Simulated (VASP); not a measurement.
# Ti (I4/mmm) in VASP: a series of runs

The runs below take Ti through single point, with LDA.

All numbers are computed with VASP 6.6.1; they aren't measurements. Logs are shortened: lines on timing, memory, paths and dates and some standing lists are left out, and cuts for length are marked.

## Step 1: The cell of the first run

Symmetry: I4/mmm, No. 139, tetragonal system. Conventional cell: a = 3.429 Å, b = 3.429 Å, c = 3.051 Å, α = 90.00°, β = 90.00°, γ = 90.00°. Within 3.8 Å of Ti (site symmetry 4/mmm) lie 14 Ti at 2.86 to 3.43 Å.

## Step 2: Single point, LDA (17.93 Å³/atom)

Contents of INCAR:

```
  PREC = Accurate
  ENCUT = 520
  EDIFF = 1E-7
  ISMEAR = 0
  SIGMA = 0.15
  LREAL = False
  LASPH = True
  NELM = 60
  ALGO = Fast
  ISIF = 2
  LWAVE = False
  LCHARG = True
  GGA = CA
  LELF = True
  LVHAR = True
  NBANDS = 12
```

Contents of KPOINTS:

```
Automatic mesh
0
Gamma
  22 22 22
```

Contents of POSCAR:

```
Ti
1.0
    0.0000000000      2.4244849092      1.5254859049
    2.4244849092      0.0000000000      1.5254859049
    2.4244849092      2.4244849092      0.0000000000
Ti
1
Direct
    0.0000000000      0.0000000000      0.0000000000
```

Potentials or basis: VASP PAW LDA potentials, release 64 (Ti_sv).

Launch:

```bash
> cat potpaw_LDA.64/Ti_sv/POTCAR > POTCAR
> mpirun -np 1 vasp_std > vasp.out
```

OUTCAR:

```text
PREC = Accurate
   ENCUT = 520
   EDIFF = 1E-7
   ISMEAR = 0
   LREAL = False
   LASPH = True
   NELM = 60
   ISIF = 2
   GGA = CA

 ion  position               nearest neighbor table
   1  0.000  0.000  0.000-

  LATTYP: Found a body centered tetragonal cell.
 ALAT       =     3.4287394404
 C/A-ratio  =     0.8898231735

  Lattice vectors:

 A1 = (   0.0000000000,  -2.4244849092,  -1.5254859049)
 A2 = (   0.0000000000,   2.4244849092,  -1.5254859049)
 A3 = (   2.4244849092,   0.0000000000,   1.5254859049)

Analysis of symmetry for initial positions (statically):
=====================================================================
 Subroutine PRICEL returns:
 Original cell was already a primitive cell.

 Routine SETGRP: Setting up the symmetry group for a
 body centered tetragonal supercell.

 Subroutine GETGRP returns: Found 16 space group operations
 (whereof 16 operations were pure point group operations)
 out of a pool of 16 trial point group operations.

The static configuration has the point symmetry D_4h.

Analysis of symmetry for dynamics (positions and initial velocities):
=====================================================================
 Subroutine PRICEL returns:
 Original cell was already a primitive cell.

 Routine SETGRP: Setting up the symmetry group for a
 body centered tetragonal supercell.

 Subroutine GETGRP returns: Found 16 space group operations
 (whereof 16 operations were pure point group operations)
 out of a pool of 16 trial point group operations.

The dynamic configuration has the point symmetry D_4h.

 Subroutine INISYM returns: Found 16 space group operations
 (whereof 16 operations are pure point group operations),
 and found     1 'primitive' translations

----------------------------------------------------------------------------------------

                                     Primitive cell

  volume of cell :      17.9340

  direct lattice vectors                    reciprocal lattice vectors
     0.000000000  2.424484909  1.525485905    -0.206229372  0.206229372  0.327764418
     2.424484909  0.000000000  1.525485905     0.206229372 -0.206229372  0.327764418
     2.424484909  2.424484909  0.000000000     0.206229372  0.206229372 -0.327764418

  length of vectors
     2.864478019  2.864478019  3.428739440     0.438737531  0.438737531  0.438737531

  position of ions in fractional coordinates (direct lattice)
     0.000000000  0.000000000  0.000000000

  ion indices of the primitive-cell ions
   primitive index   ion index
                 1           1

----------------------------------------------------------------------------------------

 KPOINTS: Automatic mesh

Automatic generation of k-mesh.
 Grid dimensions read from file:
 generate k-points for:   22   22   22

 Generating k-lattice:

  Cartesian coordinates                     Fractional coordinates (reciprocal lattice)
    -0.009374062  0.009374062  0.014898383     0.045454545 -0.000000000  0.000000000
     0.009374062 -0.009374062  0.014898383    -0.000000000  0.045454545  0.000000000
     0.009374062  0.009374062 -0.014898383     0.000000000  0.000000000  0.045454545

  Length of vectors
     0.019942615  0.019942615  0.019942615

  Shift w.r.t. Gamma in fractional coordinates (k-lattice)
     0.000000000  0.000000000  0.000000000

 Subroutine IBZKPT returns following result:
 ===========================================

 Found    834 irreducible k-points:

 Following reciprocal coordinates:
            Coordinates               Weight
  0.000000  0.000000  0.000000      1.000000
  0.045455  0.000000  0.000000      8.000000
  0.090909  0.000000  0.000000      8.000000
  0.136364  0.000000  0.000000      8.000000
  0.181818  0.000000  0.000000      8.000000
  0.227273  0.000000  0.000000      8.000000
[... 16 lines left out ...]
  0.500000  0.045455  0.000000      8.000000
 -0.454545  0.045455  0.000000      8.000000
 [... further k-points ...]
   k-points           NKPTS =    834   k-points in BZ     NKDIM =    834   number of bands    NBANDS=     12
   number of dos      NEDOS =    301   number of ions     NIONS =      1
   total plane-waves  NPLWV =  16128
   dimension x,y,z NGX =    24 NGY =   24 NGZ =   28
   dimension x,y,z NGXF=    48 NGYF=   48 NGZF=   56
   ions per type =               1
   NGX,Y,Z   is equivalent  to a cutoff of  13.93, 13.93, 13.58 a.u.
   NGXF,Y,Z  is equivalent  to a cutoff of  27.86, 27.86, 27.15 a.u.
 SYSTEM =  unknown system
   PREC   = accura    normal or accurate (medium, high low for compatibility)
   ISTART =      0    job   : 0-new  1-cont  2-samecut
   ICHARG =      2    charge: 1-file 2-atom 10-const
   ISPIN  =      1    spin polarized calculation?
   LNONCOLLINEAR =      F non collinear calculations
   LSORBIT =      F    spin-orbit coupling
   LASPH  =      T    aspherical Exc in radial PAW
   ENCUT  =  520.0 eV  38.22 Ry    6.18 a.u.   5.33  5.33  6.38*2*pi/ulx,y,z
   NELM   =     60;   NELMIN=  2; NELMDL= -5     # of ELM steps
   EDIFF  = 0.1E-06   stopping-criterion for ELM
   LREAL  =      F    real-space projection
   EDIFFG = 0.1E-05   stopping-criterion for IOM
   NSW    =      0    number of steps for IOM
   IBRION =     -1    ionic relax: 0-MD 1-quasi-New 2-CG
   NFREE  =      0    steps in history (QN), initial steepest desc. (CG)
   ISIF   =      2    stress and relaxation
   ISYM   =      2    0-nonsym 1-usesym 2-fastsym
   POTIM  = 0.5000    time-step for ionic-motion
   TEBEG  =    0.0;   TEEND  =   0.0 temperature during run
   PSTRESS=    0.0 pullay stress
   NELECT =      12.0000    total number of electrons
   NUPDOWN=      -1.0000    fix difference up-down
   EMIN   =  10.00;   EMAX   =-10.00  energy-range for DOS
   EFERMI =   0.00;   METHOD = LEGACY
   ISMEAR =     0;   SIGMA  =   0.15  broadening in eV -4-tet -1-fermi 0-gaus
   EFERMI_NEDOS =   21; number of points for ismear=-14 and -15
   IALGO  =     68    algorithm
   IMIX   =      4    mixing-type and parameters
     AMIX     =   0.40;   BMIX     =  1.00
     AMIX_MAG =   1.60;   BMIX_MAG =  1.00
  volume/ion in A,a.u.               =      17.93       121.02
  Fermi-wavevector in a.u.,A,eV,Ry     =   1.431890  2.705879 27.896130  2.050308
  Thomas-Fermi vector in A             =   2.551577
   LORBIT       =      0    0 simple, 1 ext, 2 COOP (PROOUT), +10 PAW based schemes
   GGA     = CA    functional components
   LHFCALC =     F    Hartree Fock is set to
   AEXX    =    0.0000 exact exchange contribution
   IVDW    =     0    specifies the selected vdW correction
   LEPSILON=     F    determine dielectric tensor
   LRPA    =     F    only Hartree local field effects (RPA)
 non-spin polarized calculation
 RMM-DIIS sequential band-by-band and
 Gauss-broadening in eV      SIGMA  =   0.15
  energy-cutoff  :      520.00
  volume of cell :       17.93
 maximum number of plane-waves:       513
 NGX is ok and might be reduce to    24

 number of electron      11.9999999 magnetization

 Free energy of the ion-electron system (eV)
  ---------------------------------------------------
  ext. energy  EPLUGINS =         0.00000000
  ---------------------------------------------------
  free energy    TOTEN  =        -8.40090078 eV

  energy without entropy =       -8.37541394  energy(sigma->0) =       -8.38815736

 E-fermi :   7.5449     XC(G=0): -11.6265

 val. band max:        7.5444316751   @ k =  -0.4091   0.2727   0.1364
 cond. band min:       7.5453927047   @ k =  -0.1818   0.2273   0.1364
 fundamental gap:      0.0009610296
 Fermi energy:         7.5448586263

 k-point     1 :       0.0000    0.0000    0.0000
  band No.  band energies     occupation
      1     -48.3875      2.00000
      2     -24.6502      2.00000
      3     -24.6502      2.00000
      4     -24.6438      2.00000
      5       1.7132      2.00000
      6       7.9268      0.00032
      7       8.7791      0.00000
      8       8.7791      0.00000
      9       9.5488      0.00000
     10      10.5279      0.00000
     11      24.1042      0.00000
     12      24.1042      0.00000

 k-point     2 :       0.0455    0.0000    0.0000
  band No.  band energies     occupation
      1     -48.3849      2.00000
      2     -24.6606      2.00000
      3     -24.6544      2.00000
      4     -24.6476      2.00000
      5       1.7857      2.00000
      6       7.9419      0.00018
      7       8.7624      0.00000
      8       8.7765      0.00000
      9       9.5573      0.00000
     10      10.4960      0.00000
     11      24.1014      0.00000
     12      24.1716      0.00000

 k-point     3 :       0.0909    0.0000    0.0000
  band No.  band energies     occupation
      1     -48.3772      2.00000
      2     -24.6988      2.00000
      3     -24.6668      2.00000
      4     -24.6507      2.00000
      5       1.9997      2.00000
      6       7.9610      0.00009
      7       8.7003      0.00000
      8       8.7978      0.00000
      9       9.5922      0.00000
     10      10.4135      0.00000
     11      24.0546      0.00000
     12      24.3631      0.00000

 k-point     4 :       0.1364    0.0000    0.0000
  band No.  band energies     occupation
      1     -48.3652      2.00000
      2     -24.7596      2.00000
      3     -24.6863      2.00000
      4     -24.6547      2.00000
      5       2.3450      2.00000
      6       7.9217      0.00038
      7       8.5724      0.00000
      8       8.9137      0.00000
      9       9.6720      0.00000
     10      10.3119      0.00000
     11      23.8465      0.00000
     12      24.7392      0.00000

 k-point     5 :       0.1818    0.0000    0.0000
  band No.  band energies     occupation
      1     -48.3497      2.00000
      2     -24.8370      2.00000
      3     -24.7112      2.00000
      4     -24.6598      2.00000
      5       2.8027      2.00000
      6       7.7964      0.01770
      7       8.3822      0.00000
      8       9.1610      0.00000
      9       9.8041      0.00000
     10      10.2218      0.00000
     11      23.2434      0.00000
     12      23.9460      0.00000
[... 228 lines left out ...]
      1     -48.2647      2.00000
      2     -25.2341      2.00000
      3     -24.8441      2.00000
      4     -24.6973      2.00000
      5       5.1240      2.00000
      6       6.9766      2.00000
      7       8.3436      0.00000
      8      10.0269      0.00000
      9      10.9884      0.00000
     10      11.1833      0.00000
     11      17.2081      0.00000
     12      20.8395      0.00000

 k-point    22 :       0.4545    0.0455    0.0000
  band No.  band energies     occupation
      1     -48.2577      2.00000
      2     -25.2659      2.00000
      3     -24.8568      2.00000
      4     -24.6981      2.00000
      5       5.1996      2.00000
      6       6.9057      2.00000
      7       8.6293      0.00000
      8      10.0740      0.00000
      9      11.0769      0.00000
     10      11.4571      0.00000
     11      16.4918      0.00000
     12      20.5526      0.00000

 k-point    23 :       0.5000    0.0455    0.0000
  band No.  band energies     occupation
      1     -48.2558      2.00000
      2     -25.2742      2.00000
      3     -24.8616      2.00000
      4     -24.6972      2.00000
      5       5.2111      2.00000
      6       6.8870      2.00000
      7       8.7500      0.00000
      8      10.0739      0.00000
      9      11.0776      0.00000
     10      11.5638      0.00000
     11      16.2765      0.00000
     12      20.4605      0.00000

 k-point    24 :      -0.4545    0.0455    0.0000
  band No.  band energies     occupation
      1     -48.2592      2.00000
      2     -25.2582      2.00000
      3     -24.8582      2.00000
      4     -24.6947      2.00000
      5       5.1801      2.00000
      6       6.9208      2.00000
      7       8.6122      0.00000
      8      10.0684      0.00000
      9      10.9562      0.00000
     10      11.4831      0.00000
     11      16.6291      0.00000
     12      20.5629      0.00000

 [... further k-points ...]

------------------------ aborting loop because EDIFF is reached ----------------------------------------

  FORCE on cell =-STRESS in cart. coord.  units (eV):
  Direction    XX          YY          ZZ          XY          YZ          ZX
  --------------------------------------------------------------------------------------
  -------------------------------------------------------------------------------------
  Total       -1.2653224     -1.2653224     -1.4729987      0.0000000     -0.0000000     -0.0000000
  in kB     -113.0406399   -113.0406399   -131.5939109      0.0000000     -0.0000000     -0.0000000
  external PRESSURE =    -119.2250636 kB  Pullay stress =       0.0000000 kB

 VOLUME and BASIS-vectors are now :
 -----------------------------------------------------------------------------
  energy-cutoff  :      520.00
  volume of cell :       17.93
      direct lattice vectors                 reciprocal lattice vectors
     0.000000000  2.424484909  1.525485905    -0.206229372  0.206229372  0.327764418
     2.424484909  0.000000000  1.525485905     0.206229372 -0.206229372  0.327764418
     2.424484909  2.424484909  0.000000000     0.206229372  0.206229372 -0.327764418

 POSITION                                       TOTAL-FORCE (eV/Angst)
 -----------------------------------------------------------------------------------
      0.00000      0.00000      0.00000         0.000000      0.000000      0.000000
 -----------------------------------------------------------------------------------
    total drift:                               -0.000000     -0.000000     -0.000000

  FREE ENERGIE OF THE ION-ELECTRON SYSTEM (eV)
  ---------------------------------------------------
  free  energy   TOTEN  =        -8.4009007796 eV

  energy  without entropy=       -8.3754139432  energy(sigma->0) =       -8.38815736
```

Wall time 3 min (1 thread of Intel Xeon Platinum 8559C (Emerald Rapids), shared host); peak memory 0.28 GiB.

Results:

```yaml
Free_energy: -8.4009 eV
Pressure: -11.9 GPa
Band_gap_on_the_k_mesh: zero (bands 6 and 7 overlap by 1.44 eV)
```

Stress tensor (GPa, compression positive):
```
-11.30   0.00   0.00
  0.00 -11.30   0.00
  0.00   0.00 -13.16
```

Caveat: the cell stands under tension.

(Continued in part 2 of 3.)
